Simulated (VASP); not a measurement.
Runs of VASP 6.6.1 on SnH3Au. The structure is that of space group Pm-3m (No. 221), or close to it. The cells are those of the table. 

```tsv
cell	gap on the mesh (eV)	pressure (GPa)
a = 4.700 Å, 5 atoms	none	-10.4
a = 4.561 Å, 5 atoms	none	-10.6
a = 4.424 Å, 5 atoms	none	(a)
a = 4.107 Å, 5 atoms	none	(b)
a = 3.864 Å, 5 atoms	none	3.3
```

Alike in all rows: task single point; level PBEsol; potentials or basis VASP PAW PBE potentials, release 64 (Au, Sn_d, H); no spin polarisation; k mesh 4 × 4 × 4; cutoff (eV) 500; smearing gaussian 0.05 eV.

Question: Fill in the values left out.

Answer: (a) -10.3; (b) -7.0.

Caveats: some runs use coarse meshes; the PAW data sets were made with another functional, which shifts forces and pressure a little; spin-orbit coupling is left out, which moves the levels of the heavy elements; the cell stands under tension (at least some runs).

A k mesh can miss the band edges, and the runs leave out spin-orbit coupling on Au, Sn.

A gap of «none» marks levels without a gap at the run's occupations.

Cost: 5 timed runs behind this (PBEsol single point; inputs of 5 atoms) took 11 to 18 s of wall time each (median 14 s), on one MPI rank of Intel Xeon Platinum 8259CL (Skylake/Cascade Lake). Launch command: `mpirun -np 1 vasp_std > vasp.out`. The hosts were shared with other jobs, which can slow a run.
